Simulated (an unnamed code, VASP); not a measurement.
# Two plane-wave programs on Sr

File POSCAR:

```
Sr
1.0
    0.0000000000      3.0423500000      3.0423500000
    3.0423500000      0.0000000000      3.0423500000
    3.0423500000      3.0423500000      0.0000000000
Sr
1
Direct
    0.0000000000      0.0000000000      0.0000000000
```

File INCAR.step1:

```
SYSTEM = Sr
PREC = Accurate
ENCUT = 520
EDIFF = 1E-5
ISMEAR = -1
SIGMA = 0.05
LREAL = .False.
LASPH = .True.
NELM = 60
ALGO = Normal
ISIF = 2
LWAVE = .True.
LCHARG = .False.
NBANDS = 11
GGA = PE
```

INCAR.step2

```
SYSTEM = Sr
PREC = Accurate
ENCUT = 520
EDIFF = 1E-7
ISMEAR = -1
SIGMA = 0.05
LREAL = .False.
LASPH = .True.
NELM = 60
ALGO = Normal
ISIF = 2
LWAVE = .False.
LCHARG = .False.
METAGGA = R2SCAN
LHFCALC = .True.
AEXX = 0.25
LMIXTAU = .True.
PRECFOCK = Normal
NBANDS = 11
ISTART = 1
```

The input KPOINTS:

```
regular mesh
0
Gamma
  4 4 4
  0 0 0
```

File input.yaml:

```yaml
crystal:
  lattice:
    - [0.0, 3.04235, 3.04235]
    - [3.04235, 0.0, 3.04235]
    - [3.04235, 3.04235, 0.0]
  atoms:
    - { symbol: Sr, position: [0.0, 0.0, 0.0] }
hamiltonian:
  xc: r2scan0
  pseudopotentials: { kind: paw }
kpoints:
  mp_grid: { grid: [4, 4, 4] }
scf:
  occupations: { method: fermi_dirac, width: 0.05 }
  n_extra_bands: 6
output:
  forces: true
  stress: true
  eigenvalues: true
  dos: { projected: true, de: 0.05 }
  write_density: true
  write_potential: true
  elf: true
  volumetric_format: npy
```

Alike in both runs: functional r2SCAN0; k mesh 4 × 4 × 4; occupations fermi-dirac, width 0.05 eV; no spin polarisation.

|  | VASP | unnamed code |
| --- | --- | --- |
| version | VASP 6.6.1 | unnamed code |
| potentials or method | VASP PAW PBE potentials, release 64 (Sr_sv) | unnamed-code PAW |
| plane-wave cutoff (eV) | 520 | 500 |
| valence electrons in the cell | 10 | 10 |
| task | single point | projected density of states |

```tsv
	VASP	unnamed code	unnamed code less VASP
gap on the k mesh at the Fermi level (eV)	none	none	-
pressure (GPa)	0.6	0.6	+0.04
```

VASP's potentials were made for PBE, not for r2SCAN0. A gap of «none» marks a metal or a gap that the smearing closes.

The k mesh is coarse, so the values compare programs but aren't converged.

Run times:

|  | VASP | unnamed code |
| --- | --- | --- |
| wall time | not given | 7.9 s |
| run on | 1 core | 2 threads |
| processor | Intel Xeon Platinum 8488C (Sapphire Rapids) | Arm Neoverse V1 |
| launch command | `mpirun -np 1 vasp_std > vasp.out` | `dft run input.yaml --threads 2 --pin off --max-ram 5632MiB --backend cpu --events-out ev --progress --plain --runs-dir out` |

Each run was timed once on a host shared with other jobs, which can slow it. A run may also have computed things that aren't shown. The unnamed code was a development build.
